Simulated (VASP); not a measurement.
# Ba (Fm-3m) in VASP: a series of runs

Ba is run at these levels: r2SCAN; tasks: single point.

Program: VASP 6.6.1. These are calculated values, not measurements. Logs are shortened: lines on timing, memory, paths and dates and some standing lists are left out, and cuts for length are marked.

### Step 1. The cell of the first run

The structure is cubic, space group Fm-3m (No. 225). The conventional cell has a = 4.460 Å, b = 4.460 Å, c = 4.460 Å, α = 90.00°, β = 90.00°, γ = 90.00°. Within 4.1 Å of Ba (site symmetry m-3m) lie 12 Ba at 3.15 Å.

This isn't the form of Ba at room conditions, which is bcc.

### Step 2. Single point, r2SCAN

Contents of POSCAR:

```
Ba
1.0
    0.0000000000      2.2299353659      2.2299353659
    2.2299353659      0.0000000000      2.2299353659
    2.2299353659      2.2299353659      0.0000000000
Ba
1
Direct
    0.0000000000      0.0000000000      0.0000000000
```

Contents of INCAR.step1:

```
SYSTEM = Ba
PREC     = Accurate       ! precision mode
ENCUT    = 520            ! plane-wave cutoff, eV
ISMEAR   = -1             ! smearing method
SIGMA    = 0.1            ! smearing width, eV
LREAL    = .FALSE.        ! projectors in reciprocal space
LASPH    = .TRUE.         ! aspherical terms in the spheres
NELM     = 100            ! most SCF steps
NBANDS   = 11             ! bands
GGA      = PE             ! functional
ALGO     = Normal         ! electronic algorithm
EDIFF    = 1E-4           ! SCF threshold, eV
LWAVE    = .TRUE.         ! write WAVECAR
LCHARG   = .FALSE.        ! write CHGCAR
```

Contents of INCAR.step2:

```
SYSTEM = Ba
PREC     = Accurate       ! precision mode
ENCUT    = 520            ! plane-wave cutoff, eV
EDIFF    = 1E-6           ! SCF threshold, eV
ISMEAR   = -1             ! smearing method
SIGMA    = 0.1            ! smearing width, eV
LREAL    = .FALSE.        ! projectors in reciprocal space
LASPH    = .TRUE.         ! aspherical terms in the spheres
NELM     = 100            ! most SCF steps
ALGO     = Normal         ! electronic algorithm
ISIF     = 2              ! what is computed and relaxed
LWAVE    = .FALSE.        ! write WAVECAR
LCHARG   = .FALSE.        ! write CHGCAR
METAGGA  = R2SCAN         ! meta-GGA
LMIXTAU  = .TRUE.       
NBANDS   = 11             ! bands
ISTART   = 1
```

Contents of KPOINTS:

```
regular mesh
0
G
  7 7 7
  0 0 0
```

Potentials or basis: VASP PAW PBE potentials, release 64 (Ba_sv).

Launch:

```sh
cat potpaw_PBE.64/Ba_sv/POTCAR > POTCAR
cp INCAR.step1 INCAR
mpirun -np 1 vasp_std > vasp.out
cp INCAR.step2 INCAR
mpirun -np 1 vasp_std > vasp.out
```

OUTCAR:

```text
SYSTEM = Ba
   PREC = Accurate
   ENCUT = 520
   EDIFF = 1E-6
   ISMEAR = -1
   LREAL = .FALSE.
   LASPH = .TRUE.
   NELM = 100
   ISIF = 2
   METAGGA = R2SCAN
   ISTART = 1

 ion  position               nearest neighbor table
   1  0.000  0.000  0.000-

  LATTYP: Found a face centered cubic cell.
 ALAT       =     4.4598707318

  Lattice vectors:

 A1 = (   0.0000000000,   2.2299353659,   2.2299353659)
 A2 = (   2.2299353659,   0.0000000000,   2.2299353659)
 A3 = (   2.2299353659,   2.2299353659,   0.0000000000)

Analysis of symmetry for initial positions (statically):
=====================================================================
 Subroutine PRICEL returns:
 Original cell was already a primitive cell.

 Routine SETGRP: Setting up the symmetry group for a
 face centered cubic supercell.

 Subroutine GETGRP returns: Found 48 space group operations
 (whereof 48 operations were pure point group operations)
 out of a pool of 48 trial point group operations.

The static configuration has the point symmetry O_h .

Analysis of symmetry for dynamics (positions and initial velocities):
=====================================================================
 Subroutine PRICEL returns:
 Original cell was already a primitive cell.

 Routine SETGRP: Setting up the symmetry group for a
 face centered cubic supercell.

 Subroutine GETGRP returns: Found 48 space group operations
 (whereof 48 operations were pure point group operations)
 out of a pool of 48 trial point group operations.

The dynamic configuration has the point symmetry O_h .

 Subroutine INISYM returns: Found 48 space group operations
 (whereof 48 operations are pure point group operations),
 and found     1 'primitive' translations

----------------------------------------------------------------------------------------

                                     Primitive cell

  volume of cell :      22.1772

  direct lattice vectors                    reciprocal lattice vectors
     0.000000000  2.229935366  2.229935366    -0.224221745  0.224221745  0.224221745
     2.229935366  0.000000000  2.229935366     0.224221745 -0.224221745  0.224221745
     2.229935366  2.229935366  0.000000000     0.224221745  0.224221745 -0.224221745

  length of vectors
     3.153604838  3.153604838  3.153604838     0.388363455  0.388363455  0.388363455

  position of ions in fractional coordinates (direct lattice)
     0.000000000  0.000000000  0.000000000

  ion indices of the primitive-cell ions
   primitive index   ion index
                 1           1

----------------------------------------------------------------------------------------

 KPOINTS: regular mesh

Automatic generation of k-mesh.
 Grid dimensions read from file:
 generate k-points for:    7    7    7

 Generating k-lattice:

  Cartesian coordinates                     Fractional coordinates (reciprocal lattice)
    -0.032031678  0.032031678  0.032031678     0.142857143  0.000000000  0.000000000
     0.032031678 -0.032031678  0.032031678     0.000000000  0.142857143  0.000000000
     0.032031678  0.032031678 -0.032031678     0.000000000  0.000000000  0.142857143

  Length of vectors
     0.055480494  0.055480494  0.055480494

  Shift w.r.t. Gamma in fractional coordinates (k-lattice)
     0.000000000  0.000000000  0.000000000

 Subroutine IBZKPT returns following result:
 ===========================================

 Found     20 irreducible k-points:

 Following reciprocal coordinates:
            Coordinates               Weight
  0.000000  0.000000  0.000000      1.000000
  0.142857  0.000000  0.000000      8.000000
  0.285714  0.000000  0.000000      8.000000
  0.428571  0.000000  0.000000      8.000000
  0.142857  0.142857  0.000000      6.000000
  0.285714  0.142857  0.000000     24.000000
[... 12 lines left out ...]
 -0.428571  0.428571  0.142857     24.000000
 -0.285714  0.428571  0.142857     24.000000
   k-points           NKPTS =     20   k-points in BZ     NKDIM =     20   number of bands    NBANDS=     11
   number of dos      NEDOS =    301   number of ions     NIONS =      1
   total plane-waves  NPLWV =  13824
   dimension x,y,z NGX =    24 NGY =   24 NGZ =   24
   dimension x,y,z NGXF=    48 NGYF=   48 NGZF=   48
   ions per type =               1
   NGX,Y,Z   is equivalent  to a cutoff of  12.65, 12.65, 12.65 a.u.
   NGXF,Y,Z  is equivalent  to a cutoff of  25.30, 25.30, 25.30 a.u.
 SYSTEM =  Ba
   PREC   = accura    normal or accurate (medium, high low for compatibility)
   ISTART =      1    job   : 0-new  1-cont  2-samecut
   ICHARG =      0    charge: 1-file 2-atom 10-const
   ISPIN  =      1    spin polarized calculation?
   LNONCOLLINEAR =      F non collinear calculations
   LSORBIT =      F    spin-orbit coupling
   LASPH  =      T    aspherical Exc in radial PAW
   ENCUT  =  520.0 eV  38.22 Ry    6.18 a.u.   5.86  5.86  5.86*2*pi/ulx,y,z
   NELM   =    100;   NELMIN=  2; NELMDL=  0     # of ELM steps
   EDIFF  = 0.1E-05   stopping-criterion for ELM
   LREAL  =      F    real-space projection
   EDIFFG = 0.1E-04   stopping-criterion for IOM
   NSW    =      0    number of steps for IOM
   IBRION =     -1    ionic relax: 0-MD 1-quasi-New 2-CG
   NFREE  =      0    steps in history (QN), initial steepest desc. (CG)
   ISIF   =      2    stress and relaxation
   ISYM   =      2    0-nonsym 1-usesym 2-fastsym
   POTIM  = 0.5000    time-step for ionic-motion
   TEBEG  =    0.0;   TEEND  =   0.0 temperature during run
   PSTRESS=    0.0 pullay stress
   NELECT =      10.0000    total number of electrons
   NUPDOWN=      -1.0000    fix difference up-down
   EMIN   =  10.00;   EMAX   =-10.00  energy-range for DOS
   EFERMI =   0.00;   METHOD = LEGACY
   ISMEAR =    -1;   SIGMA  =   0.10  broadening in eV -4-tet -1-fermi 0-gaus
   EFERMI_NEDOS =   21; number of points for ismear=-14 and -15
   IALGO  =     38    algorithm
   IMIX   =      4    mixing-type and parameters
     AMIX     =   0.40;   BMIX     =  1.00
     AMIX_MAG =   1.60;   BMIX_MAG =  1.00
  volume/ion in A,a.u.               =      22.18       149.66
  Fermi-wavevector in a.u.,A,eV,Ry     =   1.255372  2.372310 21.442234  1.575960
  Thomas-Fermi vector in A             =   2.389132
   LORBIT       =      0    0 simple, 1 ext, 2 COOP (PROOUT), +10 PAW based schemes
   METAGGA = R2SCAN    functional components
   LHFCALC =     F    Hartree Fock is set to
   AEXX    =    0.0000 exact exchange contribution
   IVDW    =     0    specifies the selected vdW correction
   LEPSILON=     F    determine dielectric tensor
   LRPA    =     F    only Hartree local field effects (RPA)
 non-spin polarized calculation
  energy-cutoff  :      520.00
  volume of cell :       22.18
 maximum number of plane-waves:       612
   NGX = 11   NGY = 11   NGZ = 11

 number of electron      10.0000000 magnetization

 Free energy of the ion-electron system (eV)
  ---------------------------------------------------
  ext. energy  EPLUGINS =         0.00000000
  ---------------------------------------------------
  free energy    TOTEN  =       -23.86368570 eV

  energy without entropy =      -23.84171670  energy(sigma->0) =      -23.85270120

 E-fermi :   7.7391     XC(G=0): -12.4398

 val. band max:        7.5195489898   @ k =   0.2857   0.1429   0.0000
 cond. band min:       7.9044486852   @ k =   0.4286   0.2857   0.1429
 fundamental gap:      0.3848996954
 Fermi energy:         7.7390778034

 k-point     1 :       0.0000    0.0000    0.0000
  band No.  band energies     occupation
      1     -23.4662      2.00000
      2      -3.8400      2.00000
      3      -3.8400      2.00000
      4      -3.8400      2.00000
      5       8.0498      0.08559
      6      10.1485      0.00000
      7      10.1485      0.00000
      8      10.1485      0.00000
      9      15.1286      0.00000
     10      15.1286      0.00000
     11      16.1514      0.00000

 k-point     2 :       0.1429    0.0000    0.0000
  band No.  band energies     occupation
      1     -23.1878      2.00000
      2      -5.4079      2.00000
      3      -4.0237      2.00000
      4      -4.0237      2.00000
      5       8.4216      0.00217
      6      10.3704      0.00000
      7      10.6650      0.00000
      8      10.6650      0.00000
      9      14.1897      0.00000
     10      14.1897      0.00000
     11      18.1305      0.00000

 k-point     3 :       0.2857    0.0000    0.0000
  band No.  band energies     occupation
      1     -22.4755      2.00000
      2      -8.2254      2.00000
      3      -4.3958      2.00000
      4      -4.3958      2.00000
      5       7.1556      1.99417
      6      10.4585      0.00000
      7      10.4585      0.00000
      8      13.5162      0.00000
      9      15.1528      0.00000
     10      15.1528      0.00000
     11      17.0378      0.00000

 k-point     4 :       0.4286    0.0000    0.0000
  band No.  band energies     occupation
      1     -21.7768      2.00000
      2     -10.2130      2.00000
      3      -4.6615      2.00000
      4      -4.6615      2.00000
      5       6.4118      2.00000
      6       9.6737      0.00000
      7       9.6737      0.00000
      8      14.4395      0.00000
      9      18.4178      0.00000
     10      18.4178      0.00000
     11      18.7646      0.00000
[... 183 lines left out ...]
 k-point    18 :      -0.4286    0.2857    0.1429
  band No.  band energies     occupation
      1     -21.3638      2.00000
      2      -9.4367      2.00000
      3      -7.1789      2.00000
      4      -5.5974      2.00000
      5       7.3901      1.94080
      6       8.7872      0.00006
      7      11.4639      0.00000
      8      13.6809      0.00000
      9      17.4072      0.00000
     10      21.2933      0.00000
     11      22.9369      0.00000

 k-point    19 :      -0.4286    0.4286    0.1429
  band No.  band energies     occupation
      1     -21.1359      2.00000
      2      -9.3504      2.00000
      3      -7.2016      2.00000
      4      -6.4689      2.00000
      5       5.8783      2.00000
      6       6.9528      1.99923
      7      13.3325      0.00000
      8      16.3720      0.00000
      9      19.2855      0.00000
     10      23.5199      0.00000
     11      25.1860      0.00000

 k-point    20 :      -0.2857    0.4286    0.1429
  band No.  band energies     occupation
      1     -21.0543      2.00000
      2      -8.7567      2.00000
      3      -8.4786      2.00000
      4      -6.3685      2.00000
      5       6.6295      1.99997
      6       9.6271      0.00000
      7      11.7461      0.00000
      8      13.3445      0.00000
      9      19.2168      0.00000
     10      21.8531      0.00000
     11      26.4308      0.00000

------------------------ aborting loop because EDIFF is reached ----------------------------------------

  FORCE on cell =-STRESS in cart. coord.  units (eV):
  Direction    XX          YY          ZZ          XY          YZ          ZX
  --------------------------------------------------------------------------------------
  -------------------------------------------------------------------------------------
  Total        6.9622126      6.9622126      6.9622126      0.0000000      0.0000000      0.0000000
  in kB      502.9803771    502.9803771    502.9803771      0.0000000      0.0000000      0.0000000
  external PRESSURE =     502.9803771 kB  Pullay stress =       0.0000000 kB

 VOLUME and BASIS-vectors are now :
 -----------------------------------------------------------------------------
  energy-cutoff  :      520.00
  volume of cell :       22.18
      direct lattice vectors                 reciprocal lattice vectors
     0.000000000  2.229935366  2.229935366    -0.224221745  0.224221745  0.224221745
     2.229935366  0.000000000  2.229935366     0.224221745 -0.224221745  0.224221745
     2.229935366  2.229935366  0.000000000     0.224221745  0.224221745 -0.224221745

 POSITION                                       TOTAL-FORCE (eV/Angst)
 -----------------------------------------------------------------------------------
      0.00000      0.00000      0.00000         0.000000      0.000000     -0.000000
 -----------------------------------------------------------------------------------
    total drift:                                0.000000     -0.000000     -0.000000

  FREE ENERGIE OF THE ION-ELECTRON SYSTEM (eV)
  ---------------------------------------------------
  free  energy   TOTEN  =       -23.8636856954 eV

  energy  without entropy=      -23.8417167036  energy(sigma->0) =      -23.85270120
```

It took 16 s on 1 thread of Intel Xeon Platinum 8259CL at 2.50GHz (Skylake/Cascade Lake), shared host; peak memory 0.14 GiB.

What came out:

- Free energy: -23.8637 eV
- Pressure: 50.3 GPa
- Band gap on the k mesh: zero (bands 5 and 6 overlap by 4.09 eV)

Levels at points of the mesh, in eV from the Fermi level:
| k point | band 2 | band 3 | band 4 | band 5 | band 6 | band 7 | band 8 | band 9 |
| --- | --- | --- | --- | --- | --- | --- | --- | --- |
| (0.00, 0.00, 0.00) | -11.58 | -11.58 | -11.58 | 0.31 | 2.41 | 2.41 | 2.41 | 7.39 |

Caveat: the cell stands under pressure; the PAW data sets were made with another functional, which shifts forces and pressure a little; spin-orbit coupling is left out, which moves the levels of the heavy elements.

### Step 3. Single point, r2SCAN

This run uses another cell than the first one, of 23.69 Å³/atom.

Contents of POSCAR:

```
Ba
1.0
    0.0000000000      2.2796811396      2.2796811396
    2.2796811396      0.0000000000      2.2796811396
    2.2796811396      2.2796811396      0.0000000000
Ba
1
Direct
    0.0000000000      0.0000000000      0.0000000000
```

Contents of INCAR.step1:

```
PREC = Accurate
ENCUT = 520
ISMEAR = -1
SIGMA = 0.1
LREAL = F
LASPH = T
NELM = 80
NBANDS = 11
GGA = PE
ALGO = Normal
EDIFF = 1E-4
LWAVE = T
LCHARG = F
```

Contents of INCAR.step2:

```
PREC = Accurate
ENCUT = 520
EDIFF = 1E-7
ISMEAR = -1
SIGMA = 0.1
LREAL = F
LASPH = T
NELM = 80
ALGO = Normal
ISIF = 2
LWAVE = F
LCHARG = F
METAGGA = R2SCAN
LMIXTAU = T
NBANDS = 11
ISTART = 1
```

Contents of KPOINTS:

```
Automatic mesh
0
Gamma
  7 7 7
```

Potentials or basis: VASP PAW PBE potentials, release 64 (Ba_sv).

Launch:

```sh
cat potpaw_PBE.64/Ba_sv/POTCAR > POTCAR
cp INCAR.step1 INCAR
mpirun -np 1 vasp_std > vasp.out
cp INCAR.step2 INCAR
mpirun -np 1 vasp_std > vasp.out
```

It took 20 s on 1 thread of Intel Xeon Platinum 8259CL at 2.50GHz (Skylake/Cascade Lake), shared host; peak memory 0.14 GiB.

It converged, with:

| Property | Result |
| --- | --- |
| Free energy | -24.2780 eV |
| Pressure | 37.9 GPa |
| Band gap on the k mesh | zero (bands 5 and 6 overlap by 3.75 eV) |

Levels at points of the mesh, in eV from the Fermi level:
```
           k point  band 2  band 3  band 4  band 5  band 6  band 7  band 8  band 9
(0.00, 0.00, 0.00)  -11.91  -11.91  -11.91   -0.30    2.38    2.38    2.38    7.02
```

Caveat: the cell stands under pressure; the PAW data sets were made with another functional, which shifts forces and pressure a little; spin-orbit coupling is left out, which moves the levels of the heavy elements.

The gap in the log of VASP goes by the Fermi energy; the results here count the filled bands.